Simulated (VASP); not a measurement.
# Li: single point with LDA

The system is Li.

```
Li
1.0
     0.00000    1.97140    1.97140
     1.97140    0.00000    1.97140
     1.97140    1.97140    0.00000
Li
1
Direct
  0.00000 0.00000 0.00000
```

This isn't the form of Li at room conditions, which is bcc.

```json
{
 "Program": "VASP 6.6.1",
 "Task": "single point",
 "Functional": "LDA",
 "Potentials or basis": "VASP PAW LDA potentials, release 64 (Li_sv)",
 "Cutoff": "750 eV",
 "k mesh": "18 × 18 × 18",
 "Occupations": "gaussian, width 0.1 eV",
 "Spin": "no spin polarisation"
}
```

| Item | Value |
| --- | --- |
| Pressure | 4.3 GPa |
| Band gap on the k mesh | zero (an odd number of electrons rules out a gap without spin polarisation) |

Levels at points of the mesh, in eV from the Fermi level:
```
           k point  band 1  band 2  band 3  band 4  band 5
(0.00, 0.00, 0.00)  -45.19   -3.81   17.20   17.20   17.20
(0.50, 0.00, 0.00)  -45.13   -0.17    4.02   15.11   15.11
(0.50, 0.50, 0.00)  -45.11    1.71    5.88   10.03   10.03
```

Run time: 25 s on 1 thread of Intel(R) Xeon(R) Processor (Emerald Rapids) (shared host), peak memory 0.15 GiB.

Caveat: the cell stands under pressure.
